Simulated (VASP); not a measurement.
# ZnS (P4_12_12) in VASP: relaxation of cell and atoms with PBE

Aim: the relaxation of cell and atoms of ZnS with PBE.

Program: VASP 6.6.1. These are calculated values, not measurements. Logs are shortened: lines on timing, memory, paths and dates and some standing lists are left out, and cuts for length are marked.

## (1) The cell of the first run

It takes space group P4_12_12 (No. 92, tetragonal). Conventional cell: a = 4.358 Å, b = 4.358 Å, c = 17.017 Å, α = 90.00°, β = 90.00°, γ = 90.00°. Within 3.2 Å of Zn (site symmetry 1) lie 4 S at 2.31 to 2.49 Å and 1 Zn at 3.14 Å. S (site symmetry 1) has 4 Zn at 2.31 to 2.49 Å within 3.1 Å.

The cell was generated, and may not be a known phase.

## (2) Relaxation of cell and atoms, PBE

File INCAR:

```
ALGO = Normal
EDIFF = 1E-7
EDIFFG = -0.01
ENCUT = 600
GGA = PE
IBRION = 2
ISIF = 3
ISMEAR = 0
LASPH = True
LCHARG = False
LREAL = Auto
LUSENCCL = False
LWAVE = False
NELM = 80
NSW = 100
PREC = Accurate
SIGMA = 0.02
```

File KPOINTS:

```
k-points
0
Gamma
  6 6 2
```

File POSCAR:

```
ZnS
1.0
    4.3575587351      0.0000000000      0.0000000000
    0.0000000000      4.3575587351      0.0000000000
    0.0000000000      0.0000000000     17.0170170018
Zn S
8 8
Direct
    0.1579685742      0.4896904960      0.3165266357
    0.5103095040      0.8420314258      0.1834733643
    0.6579685742      0.0103095040      0.4334733643
    0.9896904960      0.3420314258      0.0665266357
    0.3420314258      0.9896904960      0.9334733643
    0.0103095040      0.6579685742      0.5665266357
    0.8420314258      0.5103095040      0.8165266357
    0.4896904960      0.1579685742      0.6834733643
    0.9048647018      0.4949628924      0.4360537182
    0.5050371076      0.0951352982      0.0639462818
    0.4048647018      0.0050371076      0.3139462818
    0.9949628924      0.5951352982      0.1860537182
    0.5951352982      0.9949628924      0.8139462818
    0.0050371076      0.4048647018      0.6860537182
    0.0951352982      0.5050371076      0.9360537182
    0.4949628924      0.9048647018      0.5639462818
```

Potentials or basis: VASP PAW PBE potentials, release 64 (Zn, S).

Started as:

```bash
$ cat potpaw_PBE.64/Zn/POTCAR potpaw_PBE.64/S/POTCAR > POTCAR
$ mpirun -np 1 vasp_std > vasp.out
```

OUTCAR:

```text
EDIFF = 1E-7
   EDIFFG = -0.01
   ENCUT = 600
   GGA = PE
   IBRION = 2
   ISIF = 3
   ISMEAR = 0
   LASPH = True
   LREAL = Auto
   NELM = 80
   NSW = 100
   PREC = Accurate

 ion  position               nearest neighbor table
   1  0.158  0.490  0.317-   9 2.31  11 2.37  12 2.38  11 2.49
   2  0.510  0.842  0.183-  10 2.31  12 2.37  11 2.38  12 2.49
   3  0.658  0.010  0.433-  11 2.31   9 2.37  16 2.38   9 2.49
   4  0.990  0.342  0.067-  12 2.31  10 2.37  15 2.38  10 2.49
   5  0.342  0.990  0.933-  13 2.31  15 2.37  10 2.38  15 2.49
   6  0.010  0.658  0.567-  14 2.31  16 2.37   9 2.38  16 2.49
[... 8 lines left out ...]
  15  0.095  0.505  0.936-   7 2.31   5 2.37   4 2.38   5 2.49
  16  0.495  0.905  0.564-   8 2.31   6 2.37   3 2.38   6 2.49

  LATTYP: Found a simple tetragonal cell.
 ALAT       =     4.3575587351
 C/A-ratio  =     3.9051721471

  Lattice vectors:

 A1 = (   4.3575587351,   0.0000000000,   0.0000000000)
 A2 = (   0.0000000000,   4.3575587351,   0.0000000000)
 A3 = (   0.0000000000,   0.0000000000,  17.0170170018)

Analysis of symmetry for initial positions (statically):
=====================================================================
 Subroutine PRICEL returns:
 Original cell was already a primitive cell.

 Routine SETGRP: Setting up the symmetry group for a
 simple tetragonal supercell.

 Subroutine GETGRP returns: Found  8 space group operations
 (whereof  2 operations were pure point group operations)
 out of a pool of 16 trial point group operations.

The static configuration has the point symmetry C_2 .
 The point group associated with its full space group is D_4 .

Analysis of symmetry for dynamics (positions and initial velocities):
=====================================================================
 Subroutine PRICEL returns:
 Original cell was already a primitive cell.

 Routine SETGRP: Setting up the symmetry group for a
 simple tetragonal supercell.

 Subroutine GETGRP returns: Found  8 space group operations
 (whereof  2 operations were pure point group operations)
 out of a pool of 16 trial point group operations.

The dynamic configuration has the point symmetry C_2 .
 The point group associated with its full space group is D_4 .

 Subroutine INISYM returns: Found  8 space group operations
 (whereof  2 operations are pure point group operations),
 and found     1 'primitive' translations

----------------------------------------------------------------------------------------

                                     Primitive cell

  volume of cell :     323.1245

  direct lattice vectors                    reciprocal lattice vectors
     4.357558735  0.000000000  0.000000000     0.229486293  0.000000000  0.000000000
     0.000000000  4.357558735  0.000000000     0.000000000  0.229486293  0.000000000
     0.000000000  0.000000000 17.017017002     0.000000000  0.000000000  0.058764706

  length of vectors
     4.357558735  4.357558735 17.017017002     0.229486293  0.229486293  0.058764706

  position of ions in fractional coordinates (direct lattice)
     0.157968574  0.489690496  0.316526636
     0.510309504  0.842031426  0.183473364
     0.657968574  0.010309504  0.433473364
     0.989690496  0.342031426  0.066526636
     0.342031426  0.989690496  0.933473364
     0.010309504  0.657968574  0.566526636
[... 8 lines left out ...]
     0.095135298  0.505037108  0.936053718
     0.494962892  0.904864702  0.563946282

  ion indices of the primitive-cell ions
   primitive index   ion index
                 1           1
                 2           2
                 3           3
                 4           4
                 5           5
                 6           6
[... 8 lines left out ...]
                15          15
                16          16

----------------------------------------------------------------------------------------

 KPOINTS: k-points

Automatic generation of k-mesh.
 Grid dimensions read from file:
 generate k-points for:    6    6    2

 Generating k-lattice:

  Cartesian coordinates                     Fractional coordinates (reciprocal lattice)
     0.038247715  0.000000000  0.000000000     0.166666667  0.000000000  0.000000000
     0.000000000  0.038247715  0.000000000     0.000000000  0.166666667  0.000000000
     0.000000000  0.000000000  0.029382353     0.000000000  0.000000000  0.500000000

  Length of vectors
     0.038247715  0.038247715  0.029382353

  Shift w.r.t. Gamma in fractional coordinates (k-lattice)
     0.000000000  0.000000000  0.000000000

 Subroutine IBZKPT returns following result:
 ===========================================

 Found     20 irreducible k-points:

 Following reciprocal coordinates:
            Coordinates               Weight
  0.000000  0.000000  0.000000      1.000000
  0.166667  0.000000  0.000000      4.000000
  0.333333  0.000000  0.000000      4.000000
  0.500000  0.000000  0.000000      2.000000
  0.166667  0.166667  0.000000      4.000000
  0.333333  0.166667  0.000000      8.000000
[... 12 lines left out ...]
  0.500000  0.333333  0.500000      4.000000
  0.500000  0.500000  0.500000      1.000000
   k-points           NKPTS =     20   k-points in BZ     NKDIM =     20   number of bands    NBANDS=     86
   number of dos      NEDOS =    301   number of ions     NIONS =     16
   total plane-waves  NPLWV = 181440
   dimension x,y,z NGX =    36 NGY =   36 NGZ =  140
   dimension x,y,z NGXF=    72 NGYF=   72 NGZF=  280
   ions per type =               8   8
   NGX,Y,Z   is equivalent  to a cutoff of  13.73, 13.73, 13.68 a.u.
   NGXF,Y,Z  is equivalent  to a cutoff of  27.47, 27.47, 27.35 a.u.
 SYSTEM =  unknown system
   PREC   = accura    normal or accurate (medium, high low for compatibility)
   ISTART =      0    job   : 0-new  1-cont  2-samecut
   ICHARG =      2    charge: 1-file 2-atom 10-const
   ISPIN  =      1    spin polarized calculation?
   LNONCOLLINEAR =      F non collinear calculations
   LSORBIT =      F    spin-orbit coupling
   LASPH  =      T    aspherical Exc in radial PAW
   ENCUT  =  600.0 eV  44.10 Ry    6.64 a.u.   8.70  8.70 33.99*2*pi/ulx,y,z
   NELM   =     80;   NELMIN=  2; NELMDL= -5     # of ELM steps
   EDIFF  = 0.1E-06   stopping-criterion for ELM
   LREAL  =      T    real-space projection
   EDIFFG = -.1E-01   stopping-criterion for IOM
   NSW    =    100    number of steps for IOM
   IBRION =      2    ionic relax: 0-MD 1-quasi-New 2-CG
   NFREE  =      1    steps in history (QN), initial steepest desc. (CG)
   ISIF   =      3    stress and relaxation
   ISYM   =      2    0-nonsym 1-usesym 2-fastsym
   POTIM  = 0.5000    time-step for ionic-motion
   TEBEG  =    0.0;   TEEND  =   0.0 temperature during run
   PSTRESS=    0.0 pullay stress
   NELECT =     144.0000    total number of electrons
   NUPDOWN=      -1.0000    fix difference up-down
   EMIN   =  10.00;   EMAX   =-10.00  energy-range for DOS
   EFERMI =   0.00;   METHOD = LEGACY
   ISMEAR =     0;   SIGMA  =   0.02  broadening in eV -4-tet -1-fermi 0-gaus
   EFERMI_NEDOS =   21; number of points for ismear=-14 and -15
   IALGO  =     38    algorithm
   IMIX   =      4    mixing-type and parameters
     AMIX     =   0.40;   BMIX     =  1.00
     AMIX_MAG =   1.60;   BMIX_MAG =  1.00
  volume/ion in A,a.u.               =      20.20       136.28
  Fermi-wavevector in a.u.,A,eV,Ry     =   1.250467  2.363041 21.275002  1.563669
  Thomas-Fermi vector in A             =   2.384460
   LORBIT       =      0    0 simple, 1 ext, 2 COOP (PROOUT), +10 PAW based schemes
   GGA     = PE    functional components
   LHFCALC =     F    Hartree Fock is set to
   AEXX    =    0.0000 exact exchange contribution
   IVDW    =     0    specifies the selected vdW correction
   LEPSILON=     F    determine dielectric tensor
   LRPA    =     F    only Hartree local field effects (RPA)
 conjugate gradient relaxation of ions
 non-spin polarized calculation
 Gauss-broadening in eV      SIGMA  =   0.02
  energy-cutoff  :      600.00
  volume of cell :      323.12
 maximum number of plane-waves:     10860
 NGX is ok and might be reduce to    36

--------------------------------------- Ionic step        1  -------------------------------------------

 number of electron     144.0000088 magnetization

 Free energy of the ion-electron system (eV)
  ---------------------------------------------------
  ext. energy  EPLUGINS =         0.00000000
  ---------------------------------------------------
  free energy    TOTEN  =       -51.42703698 eV

  energy without entropy =      -51.42703698  energy(sigma->0) =      -51.42703698

------------------------ aborting loop because EDIFF is reached ----------------------------------------

  FORCE on cell =-STRESS in cart. coord.  units (eV):
  Direction    XX          YY          ZZ          XY          YZ          ZX
  --------------------------------------------------------------------------------------
  -------------------------------------------------------------------------------------
  Total        0.5013352      0.5013352      0.5386302      0.0000000      0.0000000     -0.0000000
  in kB        2.4858151      2.4858151      2.6707386      0.0000000      0.0000000     -0.0000000
  external PRESSURE =       2.5474563 kB  Pullay stress =       0.0000000 kB

 VOLUME and BASIS-vectors are now :
 -----------------------------------------------------------------------------
  energy-cutoff  :      600.00
  volume of cell :      323.12
      direct lattice vectors                 reciprocal lattice vectors
     4.357558735  0.000000000  0.000000000     0.229486293  0.000000000  0.000000000
     0.000000000  4.357558735  0.000000000     0.000000000  0.229486293  0.000000000
     0.000000000  0.000000000 17.017017002     0.000000000  0.000000000  0.058764706
[... 108 lines left out ...]
      0.04517      2.87089      9.65328         0.001562      0.003910      0.002028
[... 8 lines left out ...]
      0.41497      2.20387     15.94960        -0.001864      0.004770     -0.003061
      2.15900      3.94790      9.60935        -0.004770      0.001864      0.003061
 -----------------------------------------------------------------------------------
    total drift:                               -0.000001      0.000001      0.000000

  FREE ENERGIE OF THE ION-ELECTRON SYSTEM (eV)
  ---------------------------------------------------
  free  energy   TOTEN  =       -51.4280422676 eV

  energy  without entropy=      -51.4280422676  energy(sigma->0) =      -51.42804227

--------------------------------------- Ionic step        4  -------------------------------------------

 number of electron     144.0000083 magnetization

 Free energy of the ion-electron system (eV)
  ---------------------------------------------------
  ext. energy  EPLUGINS =         0.00000000
  ---------------------------------------------------
  free energy    TOTEN  =       -51.42804228 eV

  energy without entropy =      -51.42804228  energy(sigma->0) =      -51.42804228

 E-fermi :   2.0636     XC(G=0):  -9.5537

 val. band max:        1.9528757883   @ k =   0.1667   0.1667   0.0000
 cond. band min:       3.4596367642   @ k =   0.0000   0.0000   0.0000
 fundamental gap:      1.5067609758
 Fermi energy:         2.0636279389

 k-point     1 :       0.0000    0.0000    0.0000
  band No.  band energies     occupation
      1     -11.0893      2.00000
      2     -10.8159      2.00000
      3     -10.8159      2.00000
      4     -10.1925      2.00000
      5     -10.1793      2.00000
      6      -9.6944      2.00000
[... 1729 lines left out ...]
     83       7.8491      0.00000
     84       7.8491      0.00000
 [bands above 84 left out]

------------------------ aborting loop because EDIFF is reached ----------------------------------------

  FORCE on cell =-STRESS in cart. coord.  units (eV):
  Direction    XX          YY          ZZ          XY          YZ          ZX
  --------------------------------------------------------------------------------------
  -------------------------------------------------------------------------------------
  Total        0.0737618      0.0737618     -0.1455314      0.0000000      0.0000000      0.0000000
  in kB        0.3644001      0.3644001     -0.7189580      0.0000000      0.0000000      0.0000000
  external PRESSURE =       0.0032807 kB  Pullay stress =       0.0000000 kB

 VOLUME and BASIS-vectors are now :
 -----------------------------------------------------------------------------
  energy-cutoff  :      600.00
  volume of cell :      324.31
      direct lattice vectors                 reciprocal lattice vectors
     4.362763119  0.000000000 -0.000000000     0.229212536  0.000000000 -0.000000000
     0.000000000  4.362763119  0.000000000    -0.000000000  0.229212536  0.000000000
     0.000000000  0.000000000 17.038852952     0.000000000 -0.000000000  0.058689397
[... 4 lines left out ...]
      2.22654      3.67333      3.12611         0.001671     -0.003953     -0.001761
      2.87082      0.04516      7.38582         0.003953      0.001671     -0.001761
      4.31760      1.49195      1.13360        -0.001671     -0.003953      0.001761
      1.49195      4.31760     15.90525        -0.003953     -0.001671     -0.001761
      0.04516      2.87082      9.65303         0.001671      0.003953      0.001761
[... 8 lines left out ...]
      0.41496      2.20381     15.94918        -0.001684      0.005077     -0.003103
      2.15896      3.94781      9.60910        -0.005077      0.001684      0.003103
 -----------------------------------------------------------------------------------
    total drift:                               -0.000001      0.000001      0.000000

  FREE ENERGIE OF THE ION-ELECTRON SYSTEM (eV)
  ---------------------------------------------------
  free  energy   TOTEN  =       -51.4280422807 eV

  energy  without entropy=      -51.4280422807  energy(sigma->0) =      -51.42804228

 reached required accuracy - stopping structural energy minimisation
```

It took 10 min on 1 × NVIDIA H100 80GB with 1 thread of AMD EPYC 7R13 (Zen 3), shared host; peak memory 1.7 GiB.

What came out:

```
Free energy                           : -51.4280 eV
Relaxed volume                        : 20.27 Å³/atom
Relaxed cell                          : a = 4.363 Å, b = 4.363 Å, c = 17.039 Å, α = 90.00°, β = 90.00°, γ = 90.00°
Space group after relaxing (to 0.1 Å) : P4_12_12 (No. 92)
Energy gained by relaxing             : 0.1 meV/atom
Ionic steps                           : 4
Pressure after relaxing               : 0.0 GPa
Largest force after relaxing          : 0.006 eV/Å
Band gap on the k mesh                : 1.51 eV (least direct gap 1.53 eV)
```

Forces in eV/Å, atoms in the order of the input:
```
Zn   0.004 -0.002  0.002
Zn   0.002 -0.004 -0.002
Zn   0.004  0.002 -0.002
Zn  -0.002 -0.004  0.002
Zn  -0.004 -0.002 -0.002
Zn   0.002  0.004  0.002
Zn  -0.004  0.002  0.002
Zn  -0.002  0.004 -0.002
S    0.002 -0.005 -0.003
S    0.005 -0.002  0.003
S    0.002  0.005  0.003
S   -0.005 -0.002 -0.003
S   -0.002 -0.005  0.003
S    0.005  0.002 -0.003
S   -0.002  0.005 -0.003
S   -0.005  0.002  0.003
```

Stress tensor (GPa, compression positive):
```
 0.04  0.00  0.00
 0.00  0.04  0.00
 0.00  0.00 -0.07
```

The path:
```csv
step,energy change (eV),largest force (eV/Å),pressure (GPa),volume (Å³)
1,0.0000,0.0123,0.25,323.12
2,-0.0009,0.0044,-0.06,324.63
3,-0.0010,0.0060,-0.01,324.34
4,-0.0010,0.0062,0.00,324.31
```

Final structure:
```
Zn S
1.0
     4.36276    0.00000    0.00000
     0.00000    4.36276    0.00000
     0.00000    0.00000   17.03885
Zn S
8 8
Direct
  0.15803 0.48965 0.31653
  0.51035 0.84197 0.18347
  0.65803 0.01035 0.43347
  0.98965 0.34197 0.06653
  0.34197 0.98965 0.93347
  0.01035 0.65803 0.56653
  0.84197 0.51035 0.81653
  0.48965 0.15803 0.68347
  0.90489 0.49486 0.43605
  0.50514 0.09511 0.06395
  0.40489 0.00514 0.31395
  0.99486 0.59511 0.18605
  0.59511 0.99486 0.81395
  0.00514 0.40489 0.68605
  0.09511 0.50514 0.93605
  0.49486 0.90489 0.56395
```

A k mesh can miss the band edges.
